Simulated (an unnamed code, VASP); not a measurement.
**Two plane-wave programs on Au**

```xyz
2
Lattice="1.4113 -2.5559 0.0000 1.4113 2.5559 0.0000 0.0000 0.0000 4.8932" Properties=species:S:1:pos:R:3 pbc="T T T"
Au    1.4113   -0.8451    1.2233
Au    1.4113    0.8451    3.6699
```

Alike in both runs: task single point; functional PBE; k mesh 8 × 8 × 5; occupations gaussian, width 0.2 eV; no spin polarisation.

|  | VASP | unnamed code |
| --- | --- | --- |
| version | VASP 6.6.1 | unnamed code |
| potentials or method | VASP PAW PBE potentials, release 64 (Au) | scalar-relativistic, plane waves, PAW |
| plane-wave cutoff (eV) | 500 | 420 |
| valence electrons in the cell | 22 | 38 |

VASP gave:

- gap on the k mesh at the Fermi level (eV): none
- pressure (GPa): 3.1
- traceless stress, the component that is largest in VASP (GPa): 1.22
- rms of the force components (eV/Å): 0.012

Question: Estimate the unnamed code's values.

Answer: gap on the k mesh at the Fermi level (eV): none; pressure (GPa): 3.4; traceless stress, the component that is largest in VASP (GPa): 1.24; rms of the force components (eV/Å): 0.011.

Atom by atom the forces differ by 0.000 eV/Å (rms over components). A gap of «none» marks a metal or a gap that the smearing closes. The functional is the same, so the differences come from potentials, cutoffs and numerics. VASP's potentials hold 22 valence electrons a cell and the unnamed code's 38, so a difference there can come from the potentials and not from the codes.

Spin-orbit coupling is off throughout.
